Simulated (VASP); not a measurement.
Input of a VASP 6.6.1 run:

File INCAR:

```
SYSTEM = TcN2
PREC = Accurate
ENCUT = 600
EDIFF = 1E-6
ISMEAR = -1
SIGMA = 0.1
LREAL = .False.
LASPH = .True.
NELM = 120
ALGO = Normal
ISIF = 2
LWAVE = .False.
LCHARG = .True.
GGA = PS
LELF = .True.
LVHAR = .True.
NBANDS = 18
GGA_COMPAT = .False.
```

The input KPOINTS:

```
regular mesh
0
Gamma
  8 8 8
  0 0 0
```

POSCAR

```
TcN2
1.0
    0.0000000000      2.4445500000      2.4445500000
    2.4445500000      0.0000000000      2.4445500000
    2.4445500000      2.4445500000      0.0000000000
Tc N
1 2
Direct
    0.0000000000      0.0000000000      0.0000000000
    0.7500000000      0.7500000000      0.7500000000
    0.2500000000      0.2500000000      0.2500000000
```

Potentials or basis: VASP PAW PBE potentials, release 64 (Tc_pv, N).

Launch:

```bash
$ cat potpaw_PBE.64/Tc_pv/POTCAR potpaw_PBE.64/N/POTCAR > POTCAR
$ mpirun -np 1 vasp_std > vasp.out
```

(1) What does it give for the band gap on the k mesh?

(2) Predict the pressure.

Results:

(1) zero (an odd number of electrons rules out a gap without spin polarisation).

(2) -14.7 GPa.

Caveat: the cell stands under tension; the PAW data sets were made with another functional, which shifts forces and pressure a little; an odd number of electrons without spin polarisation forces a metal; a magnetic or distorted state may lie lower.

Cost: the PBEsol single point behind this (3 atoms in its input) took 28 s of wall time on one MPI rank of Intel Xeon 8481C. The host was shared with other jobs, which can slow a run.
